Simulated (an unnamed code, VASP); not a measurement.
**Si4O7 in VASP and in the unnamed code**

INCAR

```
SYSTEM = Si4O7
PREC = Accurate
ENCUT = 520
EDIFF = 1E-6
ISMEAR = 0
SIGMA = 0.05
LREAL = .False.
LASPH = .True.
NELM = 60
ALGO = Normal
ISIF = 2
LWAVE = .False.
LCHARG = .True.
LELF = .True.
LVHAR = .True.
NBANDS = 40
```

KPOINTS

```
regular mesh
0
Gamma
  6 6 6
  0 0 0
```

File POSCAR:

```
Si4O7
1.0
    0.0000000000      4.1548619959     -2.6614337333
    0.0000000000     -4.1548619959     -2.6614337333
   -4.1548619959      0.0000000000      2.6614337333
Si O
4 7
Direct
    0.2500000000      0.7500000000      0.5000000000
    0.7500000000      0.2500000000      0.5000000000
    0.0000000000      0.0000000000      1.0000000000
    0.5000000000      0.5000000000      1.0000000000
    1.0000000000      0.3055647994      0.3055647994
    0.5555647994      0.7500000000      0.8055647994
    0.0555647994      0.2500000000      0.8055647994
    0.0000000000      0.6944352006      0.6944352006
    0.5000000000      0.1458264005      0.6458264005
    0.9444352006      0.7500000000      0.1944352006
    0.4444352006      0.2500000000      0.1944352006
```

Input for the unnamed code:

```yaml
crystal:
  lattice:
    - [0.0, 4.1548619959, -2.6614337333]
    - [0.0, -4.1548619959, -2.6614337333]
    - [-4.1548619959, 0.0, 2.6614337333]
  atoms:
    - { symbol: Si, position: [0.25, 0.75, 0.5] }
    - { symbol: Si, position: [0.75, 0.25, 0.5] }
    - { symbol: Si, position: [0.0, 0.0, 1.0] }
    - { symbol: Si, position: [0.5, 0.5, 1.0] }
    - { symbol: O, position: [1.0, 0.3055647994, 0.3055647994] }
    - { symbol: O, position: [0.5555647994, 0.75, 0.8055647994] }
    - { symbol: O, position: [0.0555647994, 0.25, 0.8055647994] }
    - { symbol: O, position: [0.0, 0.6944352006, 0.6944352006] }
    - { symbol: O, position: [0.5, 0.1458264005, 0.6458264005] }
    - { symbol: O, position: [0.9444352006, 0.75, 0.1944352006] }
    - { symbol: O, position: [0.4444352006, 0.25, 0.1944352006] }
basis:
  ecutwfc: 420
kpoints:
  mp_grid: { grid: [6, 6, 6] }
hamiltonian:
  xc: lda
  pseudopotentials: { kind: paw, paw: { folder: soft_1 } }
scf:
  occupations: { method: gaussian, width: 0.05 }
output:
  forces: true
  stress: true
  eigenvalues: true
  write_density: true
  write_potential: true
  elf: true
  volumetric_format: npy
```

Change from the starting cell: O vacancy; atom 9 moved 0.125 of the way to it and +0.000 Å across, host rigid.

Alike in both runs: task single point; functional LDA; k mesh 6 × 6 × 6; occupations gaussian, width 0.05 eV; no spin polarisation.

```csv
,VASP,unnamed code
version,VASP 6.6.1,unnamed code
potentials or method,"VASP PAW LDA potentials, release 64 (Si, O), cutoff 520 eV","scalar-relativistic, plane waves, PAW"
valence electrons in the cell,58,58
```

```csv
,VASP,unnamed code,unnamed code less VASP
gap on the k mesh at the Fermi level (eV),1.63,1.63,+0.001
least direct gap on the mesh (eV),2.15,2.15,0.000
pressure (GPa),5.6,4.7,-0.97
"traceless stress, the component that is largest in VASP (GPa)",5.46,4.71,-0.757
rms of the force components (eV/Å),1.636,1.618,-0.0183
```

LDA's correlation is that of Perdew and Zunger in VASP and of Perdew and Wang (1992) in the unnamed code. Atom by atom the forces differ by 0.027 eV/Å (rms over components).

Cost of the runs:

|  | VASP | unnamed code |
| --- | --- | --- |
| wall time | not given | 7 s |
| run on | 1 core | 4 threads |
| processor | Intel Xeon 6975P-C (Granite Rapids) | Arm Neoverse V1 |
| launch command | `mpirun -np 1 vasp_std > vasp.out` | `dft run input.yaml --threads 4 --pin off --max-ram 8192MiB --backend cpu --events-out ev --progress --plain --runs-dir out` |

Each run was timed once on a shared host, so it is rough. A time includes anything else that the run computed. The unnamed code was a development build.
